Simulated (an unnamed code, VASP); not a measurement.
Two plane-wave programs on Na2Hf

Contents of INCAR:

```
  PREC = Accurate
  ENCUT = 600
  EDIFF = 1E-6
  ISMEAR = 0
  SIGMA = 0.1
  LREAL = False
  LASPH = True
  NELM = 80
  ALGO = Fast
  ISIF = 3
  LWAVE = False
  LCHARG = False
  GGA = PE
  IBRION = 2
  NSW = 100
  EDIFFG = -0.01
```

KPOINTS

```
regular mesh
0
Gamma
  8 8 8
```

POSCAR

```
Na2Hf
1.0
    0.0000000000      4.2305218871      4.2305218871
    4.2305218871      0.0000000000      4.2305218871
    4.2305218871      4.2305218871      0.0000000000
Na Hf
4 2
Direct
    0.1250000000      0.1250000000      0.1250000000
    0.6250000000      0.1250000000      0.1250000000
    0.1250000000      0.1250000000      0.6250000000
    0.1250000000      0.6250000000      0.1250000000
    0.5000000000      0.5000000000      0.5000000000
    0.7500000000      0.7500000000      0.7500000000
```

Input for the unnamed code:

```yaml
crystal:
  lattice:
    - [0.0, 4.2305218871, 4.2305218871]
    - [4.2305218871, 0.0, 4.2305218871]
    - [4.2305218871, 4.2305218871, 0.0]
  atoms:
    - { symbol: Na, position: [0.125, 0.125, 0.125] }
    - { symbol: Na, position: [0.625, 0.125, 0.125] }
    - { symbol: Na, position: [0.125, 0.125, 0.625] }
    - { symbol: Na, position: [0.125, 0.625, 0.125] }
    - { symbol: Hf, position: [0.5, 0.5, 0.5] }
    - { symbol: Hf, position: [0.75, 0.75, 0.75] }
basis:
  ecutwfc: 420
kpoints:
  mp_grid: { grid: [8, 8, 8] }
hamiltonian:
  xc: pbe
scf:
  occupations: { method: gaussian, width: 0.1 }
output:
  forces: true
  stress: true
  eigenvalues: true
relax:
  adjacent_minimum: "off"
  f_tol: 0.01
  max_steps: 80
  cell: { stress_tol: 0.05 }
```

Alike in both runs: task relaxation of cell and atoms; functional PBE; k mesh 8 × 8 × 8; occupations gaussian, width 0.1 eV; no spin polarisation.

|  | VASP | unnamed code |
| --- | --- | --- |
| version | VASP 6.6.1 | unnamed code |
| potentials or method | VASP PAW PBE potentials, release 64 (Na_pv, Hf_pv) | scalar-relativistic, plane waves, PAW |
| plane-wave cutoff (eV) | 600 | 420 |
| valence electrons in the cell | 48 | 88 |

VASP gave:

- gap on the k mesh at the Fermi level, each at its own relaxed structure (eV): none
- relaxed volume (Å³/atom): 25.24
- relaxed length of the cell vector where the two differ most in proportion (Å): 5.983

Problem. Estimate the unnamed code's values.

Solution. gap on the k mesh at the Fermi level, each at its own relaxed structure (eV): none; relaxed volume (Å³/atom): 25.29; relaxed length of the cell vector where the two differ most in proportion (Å): 5.987.

A gap of «none» marks a metal or a gap that the smearing closes. VASP's potentials hold 48 valence electrons a cell and the unnamed code's 88, so a difference there can come from the potentials and not from the codes.

Neither program's run includes spin-orbit coupling. Noted on VASP's run: the relaxation stopped at its first step, so nothing moved.

Run times:

|  | unnamed code | VASP |
| --- | --- | --- |
| wall time | 42 s | not given |
| run on | 1 thread | 1 core |
| processor | Intel Xeon Platinum 8488C (Sapphire Rapids) | Intel Xeon Platinum 8259CL (Skylake/Cascade Lake) |
| launch command | `dft run input.yaml --threads 1 --pin off --max-ram 2560MiB --backend cpu --events-out ev --progress --plain --runs-dir out` | `mpirun -np 1 vasp_std > vasp.out` |

Each time is that of a single run on a shared host, so it is rough. The unnamed code's time covers its whole relaxation, of 3 steps. The unnamed code was a development build.
